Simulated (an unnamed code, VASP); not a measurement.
One calculation of Al2GaN3, two programs

```
Al Ga N
1.0
    -1.68122    1.68122    7.13281
     1.68122   -1.68122    7.13281
     1.68122    1.68122   -7.13281
Al Ga N
2 1 3
Direct
  0.83333 0.83333 0.00000
  0.16667 0.16667 0.00000
  0.50000 0.50000 0.00000
  0.66667 0.66667 0.00000
  0.33333 0.33333 0.00000
  0.00000 0.00000 0.00000
```

Alike in both runs: task single point; functional PBE; k mesh 8 × 8 × 8; occupations gaussian, width 0.1 eV; collinear spin.

```csv
,VASP,unnamed code
version,VASP 6.6.1,unnamed code
potentials or method,"VASP PAW PBE potentials, release 64 (Al, Ga_d, N), cutoff 520 eV","scalar-relativistic, plane waves, PAW"
valence electrons in the cell,34,34
```

|  | VASP | unnamed code | unnamed code less VASP |
| --- | --- | --- | --- |
| gap on the k mesh at the Fermi level (eV) | none | none | - |
| rms of the force components (eV/Å) | 0.133 | 0.131 | -0.0028 |
| net moment per atom (μB) | 0.00 | 0.00 | 0.000 |

Atom by atom the forces differ by 0.003 eV/Å (rms over components). A gap of «none» marks a metal or a gap that the smearing closes. The unnamed code's warnings: seeded moment not kept.

How long it took:

|  | VASP | unnamed code |
| --- | --- | --- |
| wall time | not given | 16 s |
| run on | 1 core | 1 thread |
| processor | Intel Xeon 6975P-C (Granite Rapids) | Intel Xeon 6975P-C (Granite Rapids) |
| launch command | `mpirun -np 1 vasp_std > vasp.out` | `dft run input.yaml --threads 1 --pin off --max-ram 2560MiB --backend cpu --events-out ev --progress --plain --runs-dir out` |

Each run was timed once on a shared host, so it is rough. A time includes anything else that the run computed. The unnamed code was a development build. These times show the scale of the cost.
